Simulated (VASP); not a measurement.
# Na2ZrS2: single point with PBE

Crystal: Na2ZrS2.

```
CELL_PARAMETERS angstrom
-2.43322 2.43322 4.07863
2.43322 -2.43322 4.07863
2.43322 2.43322 -4.07863
ATOMIC_POSITIONS crystal
Na 0.35878 0.35878 0.00000
Na 0.64122 0.64122 0.00000
Zr 0.00000 0.00000 0.00000
S 0.75000 0.25000 0.50000
S 0.25000 0.75000 0.50000
```

The cell was generated, and may not be a known phase.

```json
{
 "Program": "VASP 6.6.1",
 "Task": "single point",
 "Functional": "PBE",
 "Potentials or basis": "VASP PAW PBE potentials, release 64 (Na_pv, Zr_sv, S)",
 "Cutoff": "520 eV",
 "k mesh": "6 × 6 × 6",
 "Occupations": "gaussian, width 0.1 eV",
 "Spin": "no spin polarisation",
 "Dipole correction": "no",
 "Further INCAR settings": "ALGO = Normal; EDIFF = 1e-06; NBANDS = 27"
}
```

| Quantity | Value |
| --- | --- |
| Pressure | 0.2 GPa |
| Band gap on the k mesh | zero (bands 19 and 20 overlap by 0.11 eV) |

Stress tensor (GPa, compression positive):
```
0.26 0.00 0.00
0.00 0.26 0.00
0.00 0.00 0.06
```

Levels at points of the mesh, in eV from the Fermi level:
```csv
k point,band 15,band 16,band 17,band 18,band 19,band 20,band 21,band 22,band 23,band 24
"(0.00, 0.00, 0.00)",-3.99,-3.07,-1.69,-1.69,-0.97,0.00,0.54,2.03,2.03,2.43
"(0.50, 0.00, 0.00)",-3.78,-3.67,-3.34,-3.22,-0.08,0.07,0.81,1.84,1.99,2.72
"(0.50, 0.50, 0.00)",-4.05,-3.08,-1.76,-1.25,-0.80,0.42,0.87,1.42,1.79,2.63
"(0.50, 0.50, 0.50)",-4.35,-2.11,-2.11,-1.98,-0.60,0.39,0.43,1.11,1.11,3.73
```

Wall time 42 s on 1 thread of AMD EPYC 9R45 96-Core Processor (Zen 5), on a shared host, peak memory 0.24 GiB.
